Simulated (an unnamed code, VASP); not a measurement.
**KF: VASP beside the unnamed code**

File INCAR:

```
PREC     = Accurate       # precision mode
ENCUT    = 600            # plane-wave cutoff, eV
EDIFF    = 1E-6           # SCF threshold, eV
ISMEAR   = 0              # smearing method
SIGMA    = 0.02           # smearing width, eV
LREAL    = F              # projectors in reciprocal space
LASPH    = T              # aspherical terms in the spheres
NELM     = 120            # most SCF steps
ALGO     = Normal         # electronic algorithm
ISIF     = 2              # what is computed and relaxed
LWAVE    = F              # write WAVECAR
LCHARG   = T              # write CHGCAR
GGA      = PE             # functional
LELF     = T              # ELF
LVHAR    = T            
NBANDS   = 15             # bands
GGA_COMPAT= F
```

KPOINTS

```
regular mesh
0
Gamma
  8 8 8
```

Contents of POSCAR:

```
KF
1.0
    0.0000000000      2.7624652252      2.7624652252
    2.7624652252      0.0000000000      2.7624652252
    2.7624652252      2.7624652252      0.0000000000
K F
1 1
Direct
    0.0000000000      0.0000000000      0.0000000000
    0.5000000000      0.5000000000      0.5000000000
```

Input for the unnamed code:

```yaml
crystal:
  lattice:
    - [0.0, 2.7624652252, 2.7624652252]
    - [2.7624652252, 0.0, 2.7624652252]
    - [2.7624652252, 2.7624652252, 0.0]
  atoms:
    - { symbol: K, position: [0.0, 0.0, 0.0] }
    - { symbol: F, position: [0.5, 0.5, 0.5] }
basis:
  ecutwfc: 420
kpoints:
  mp_grid: { grid: [8, 8, 8] }
hamiltonian:
  xc: pbe
scf:
  occupations: { method: gaussian, width: 0.02 }
output:
  forces: true
  stress: true
  eigenvalues: true
```

Alike in both runs: task single point; functional PBE; k mesh 8 × 8 × 8; occupations gaussian, width 0.02 eV; no spin polarisation.

```csv
,VASP,unnamed code
version,VASP 6.6.1,unnamed code
potentials or method,"VASP PAW PBE potentials, release 64 (K_sv, F)","scalar-relativistic, plane waves, PAW"
plane-wave cutoff (eV),600,420
valence electrons in the cell,16,16
```

|  | VASP | unnamed code | unnamed code less VASP |
| --- | --- | --- | --- |
| gap on the k mesh at the Fermi level (eV) | 5.67 | 5.69 | +0.013 |
| least direct gap on the mesh (eV) | 5.67 | 5.69 | +0.013 |
| pressure (GPa) | -1.5 | -1.4 | +0.05 |

How long it took:

- unnamed code: 0.55 s of wall time on 1 thread of an Intel Xeon 6975P-C (Granite Rapids), started by `dft run input.yaml --threads 1 --pin off --max-ram 2560MiB --backend cpu --events-out ev --progress --plain --runs-dir out`.

Each run was timed once on a shared host, so it is rough. A run may also have computed things that aren't shown. The unnamed code was a development build. These times show the scale of the cost.
